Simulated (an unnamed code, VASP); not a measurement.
# FeO: VASP beside the unnamed code

```
CELL_PARAMETERS angstrom
1.51882 0.87689 2.49438
-1.51882 0.87689 2.49438
0.00000 -1.75378 2.49438
ATOMIC_POSITIONS crystal
Fe 0.00000 0.00000 0.00000
O 0.50000 0.50000 0.50000
```

Alike in both runs: task single point; functional PBEsol; k mesh 14 × 14 × 14; occupations fermi-dirac, width 0.1 eV; collinear spin.

|  | VASP | unnamed code |
| --- | --- | --- |
| version | VASP 6.6.1 | unnamed code |
| potentials or method | VASP PAW PBE potentials, release 64 (Fe, O), cutoff 600 eV | plane waves, PAW |
| valence electrons in the cell | 14 | 22 |

```csv
,VASP,unnamed code,unnamed code less VASP
net moment per atom (μB),2.00,2.00,+0.001
size of the moment on the site where the two differ most (μB),3.61,3.43,-0.172
```

VASP's potentials were made for PBE, not for PBEsol. Site moments also hang on the region over which each program counts them. With one functional, cell and mesh, what is left measures potentials, basis and numerics. VASP's potentials hold 14 valence electrons a cell and the unnamed code's 22, so a difference there can come from the potentials and not from the codes.
